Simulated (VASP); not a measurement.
Runs of VASP 6.6.1 on Ir3Pt. The structure is that of space group Fm-3m (No. 225), or close to it. The cells are those of the table. The cell was generated, and may not be a known phase.

```tsv
task	spin	cell	k mesh	gap on the mesh (eV)	pressure (GPa)	relaxed volume (Å³/atom)
single point	collinear	a = 4.419 Å, angles 60.0°, 4 atoms	6 × 6 × 6	none	0.6	-
relaxation of cell and atoms	off	relaxed from a = 4.646 Å, angles 60.0°, 4 atoms	4 × 4 × 4	none	0.1	(a)
single point	off	a = 4.419 Å, angles 60.0°, 4 atoms	6 × 6 × 6	none	0.1	-
single point	off	a = 4.646 Å, angles 60.0°, 4 atoms	4 × 4 × 4	none	-29.1	-
relaxation of cell and atoms	off	relaxed from a = 4.416 Å, angles 60.0°, 4 atoms	6 × 6 × 6	none	0.0	15.26
```

Alike in all rows: level PBE; potentials or basis VASP PAW PBE potentials, release 64 (Ir, Pt); cutoff (eV) 500; smearing gaussian 0.1 eV.

Task: Fill in the values left out.

Result: (a) 15.25.

Caveats: some runs use coarse meshes; spin-orbit coupling is left out, which moves the levels of the heavy elements.

A k mesh can miss the band edges, and the runs leave out spin-orbit coupling on Ir, Pt.

A gap of «none» marks levels without a gap at the run's occupations.

Wall time of the runs with 4 atoms in the input: PBE single point (3 runs), 24 to 74 s each; PBE cell relaxation (2 runs), 80 s to 2.2 min each. They ran on one MPI rank of Intel Xeon (Emerald Rapids) or Intel Xeon 8481C. Launch command: `mpirun -np 1 vasp_std > vasp.out`. This isn't a like-for-like benchmark. The hosts were shared, so the times are rough.
